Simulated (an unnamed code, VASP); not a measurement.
**Two plane-wave programs on MgSe**

```
Mg Se
1.0
     0.00000    2.96853    2.96853
     2.96853    0.00000    2.96853
     2.96853    2.96853    0.00000
Mg Se
1 1
Direct
  0.00000 0.00000 0.00000
  0.25000 0.25000 0.25000
```

Alike in both runs: task single point; functional PBEsol; k mesh 6 × 6 × 6; no spin polarisation.

```csv
,VASP,unnamed code
version,VASP 6.6.1,unnamed code
potentials or method,"VASP PAW PBE potentials, release 64 (Mg, Se), cutoff 600 eV","scalar-relativistic, plane waves, PAW"
occupations,"gaussian, width 0.01 eV",fixed
valence electrons in the cell,8,26
```

|  | VASP | unnamed code | unnamed code less VASP |
| --- | --- | --- | --- |
| gap on the k mesh at the Fermi level (eV) | 2.52 | 2.52 | -0.002 |
| least direct gap on the mesh (eV) | 2.52 | 2.52 | -0.002 |

VASP's potentials were made for PBE, not for PBEsol, and the unnamed code warns of the same on its side. VASP's potentials hold 8 valence electrons a cell and the unnamed code's 26, so a difference there can come from the potentials and not from the codes.

Time and hardware:

- unnamed code: 0.41 s of wall time on 4 threads of an AMD EPYC 9R45 (Zen 5), started by `dft run input.yaml --threads 4 --pin off --max-ram 10240MiB --backend cpu --events-out ev --progress --plain --runs-dir out`.

Each time is that of a single run on a shared host, so it is rough. A time includes anything else that the run computed. The unnamed code was a development build.
